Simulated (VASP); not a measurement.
A run of VASP 6.6.1:

Contents of INCAR:

```
PREC = Accurate ; ENCUT = 520
EDIFF = 1E-6 ; ISMEAR = -1
SIGMA = 0.02 ; LREAL = F
LASPH = T ; NELM = 100
ALGO = Normal ; ISIF = 2
LWAVE = F ; LCHARG = T
GGA = PS ; LELF = T
LVHAR = T ; NBANDS = 26
```

The input KPOINTS:

```
Automatic mesh
0
Gamma
  6 6 4
```

The input POSCAR:

```
Ga2PN
1.0
    3.5136474857      0.0000000000      0.0000000000
   -1.7568237429      3.0429079826      0.0000000000
    0.0000000000      0.0000000000      5.8368505508
N P Ga
1 1 2
Direct
    0.6666666667      0.3333333333     -0.0015350822
    0.3333333333      0.6666666667      0.4958318141
    0.6666666667      0.3333333333      0.6632244454
    0.3333333333      0.6666666667      0.0924788227
```

Potentials or basis: VASP PAW PBE potentials, release 64 (N, P, Ga_d).

Run with:

```console
$ cat potpaw_PBE.64/N/POTCAR potpaw_PBE.64/P/POTCAR potpaw_PBE.64/Ga_d/POTCAR > POTCAR
$ mpirun -np 1 vasp_std > vasp.out
```

Hardware: 1 thread of AMD EPYC 9R45 96-Core Processor (Zen 5), with other jobs on the host.

Estimate the wall time of this run.

It took 26 s on 1 thread of AMD EPYC 9R45 96-Core Processor (Zen 5) (shared host), peak memory 0.17 GiB. Counts: scf iterations 14, k points 24.
